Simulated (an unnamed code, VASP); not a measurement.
# Bi2Se3 in VASP and in the unnamed code

```xyz
5
Lattice="2.1460 1.2390 10.9557 -2.1460 1.2390 10.9557 0.0000 -2.4780 10.9557" Properties=species:S:1:pos:R:3 pbc="T T T"
Bi    0.0000    0.0000   13.0021
Bi    0.0000    0.0000   19.8651
Se    0.0000    0.0000    0.0000
Se    0.0000    0.0000    7.2647
Se    0.0000    0.0000   25.6025
```

Change from the starting cell: strain +0.025 along x and y, +0.050 along z, atoms carried along.

Alike in both runs: task single point; functional PBE; k mesh 6 × 6 × 6; occupations gaussian, width 0.05 eV; no spin polarisation.

|  | VASP | unnamed code |
| --- | --- | --- |
| version | VASP 6.6.1 | unnamed code |
| potentials or method | VASP PAW PBE potentials, release 64 (Bi_d, Se) | scalar-relativistic, plane waves, PAW |
| plane-wave cutoff (eV) | 520 | 420 |
| valence electrons in the cell | 48 | 78 |

|  | VASP | unnamed code | unnamed code less VASP |
| --- | --- | --- | --- |
| gap on the k mesh at the Fermi level (eV) | 0.77 | 0.77 | +0.003 |
| least direct gap on the mesh (eV) | 0.79 | 0.79 | +0.001 |
| pressure (GPa) | -4.1 | -4.1 | 0.00 |
| traceless stress, the component that is largest in VASP (GPa) | -0.44 | -0.44 | -0.003 |
| rms of the force components (eV/Å) | 0.288 | 0.291 | +0.0032 |

Atom by atom the forces differ by 0.003 eV/Å (rms over components). VASP's potentials hold 48 valence electrons a cell and the unnamed code's 78, so a difference there can come from the potentials and not from the codes.

Spin-orbit coupling is off throughout.

Run times:

|  | VASP | unnamed code |
| --- | --- | --- |
| wall time | not given | 3.8 s |
| run on | 1 core | 2 threads |
| processor | Intel Xeon 6975P-C (Granite Rapids) | Intel Xeon 6975P-C (Granite Rapids) |
| launch command | `mpirun -np 1 vasp_std > vasp.out` | `dft run input.yaml --threads 2 --pin off --max-ram 5120MiB --backend cpu --events-out ev --progress --plain --runs-dir out` |

Each run was timed once on a shared host, so it is rough. A run may also have computed things that aren't shown. The unnamed code was a development build. These times show the scale of the cost.
